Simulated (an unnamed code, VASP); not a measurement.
This is a calculation of CuO for VASP 6.6.1.

Contents of INCAR:

```
SYSTEM = CuO
PREC     = Accurate       ! precision mode
ENCUT    = 820            ! plane-wave cutoff, eV
EDIFF    = 1E-6           ! SCF threshold, eV
ISMEAR   = -1             ! smearing method
SIGMA    = 0.05           ! smearing width, eV
LREAL    = .False.        ! projectors in reciprocal space
LASPH    = .True.         ! aspherical terms in the spheres
NELM     = 120            ! most SCF steps
ALGO     = Normal         ! electronic algorithm
ISIF     = 2              ! what is computed and relaxed
LWAVE    = .False.        ! write WAVECAR
LCHARG   = .False.        ! write CHGCAR
GGA      = PS             ! functional
NBANDS   = 33             ! bands
GGA_COMPAT= .False.
```

Contents of KPOINTS:

```
regular mesh
0
Gamma
  8 8 6
  0 0 0
```

POSCAR

```
CuO
1.0
    3.1106712801      0.0000000000      0.0000000000
    0.0000000000      3.1106712801      0.0000000000
    0.0000000000      0.0000000000      4.5546168319
Cu O
2 2
Direct
    0.0000000000      0.0000000000      0.0000000000
    0.5000000000      0.5000000000      0.0000000000
    0.5000000000      0.0000000000      0.2670000000
    0.0000000000      0.5000000000      0.7330000000
```

Potentials or basis: VASP PAW PBE potentials, release 64 (Cu_sv_GW, O).

The run is started by

```sh
$ cat potpaw_PBE.64/Cu_sv_GW/POTCAR potpaw_PBE.64/O/POTCAR > POTCAR
$ mpirun -np 1 vasp_std > vasp.out
```

Task: Set up the same calculation for the unnamed code. Potentials there: unnamed-code PAW.

Result: As run (the cutoff follows the program's own potentials):

Contents of input.yaml:

```yaml
crystal:
  lattice:
    - [3.1106712801, 0.0, 0.0]
    - [0.0, 3.1106712801, 0.0]
    - [0.0, 0.0, 4.5546168319]
  atoms:
    - { symbol: Cu, position: [0.0, 0.0, 0.0] }
    - { symbol: Cu, position: [0.5, 0.5, 0.0] }
    - { symbol: O, position: [0.5, 0.0, 0.267] }
    - { symbol: O, position: [0.0, 0.5, 0.733] }
hamiltonian:
  xc: pbesol
  pseudopotentials: { kind: paw }
kpoints:
  mp_grid: { grid: [8, 8, 6] }
scf:
  occupations: { method: fermi_dirac, width: 0.05 }
output:
  forces: true
  stress: true
  eigenvalues: true
```

Potentials or basis: unnamed-code PAW.

The run is started by

```console
$ dft run input.yaml --threads 2 --pin off --max-ram 5632MiB --backend cpu --events-out ev --progress --plain --runs-dir out
```

Both were run:

|  | VASP | unnamed code | unnamed code less VASP |
| --- | --- | --- | --- |
| gap on the k mesh at the Fermi level (eV) | none | none | - |
| pressure (GPa) | 21.5 | 22.0 | +0.44 |
| traceless stress, the component that is largest in VASP (GPa) | -29.01 | -28.83 | +0.176 |
| rms of the force components (eV/Å) | 0.200 | 0.216 | +0.0157 |

VASP's potentials were made for PBE, not for PBEsol. Atom by atom the forces differ by 0.016 eV/Å (rms over components). A gap of «none» marks a metal or a gap that the smearing closes. With one functional, cell and mesh, what is left measures potentials, basis and numerics.

Run times:

|  | VASP | unnamed code |
| --- | --- | --- |
| wall time | not given | 2.1 s |
| run on | 1 core | 2 threads |
| processor | AMD EPYC 7R43 (Zen 3) | Arm Neoverse V2 |
| launch command | `mpirun -np 1 vasp_std > vasp.out` | `dft run input.yaml --threads 2 --pin off --max-ram 5632MiB --backend cpu --events-out ev --progress --plain --runs-dir out` |

Each run was timed once on a host shared with other jobs, which can slow it. A time includes anything else that the run computed. The unnamed code was a development build. These times show the scale of the cost.
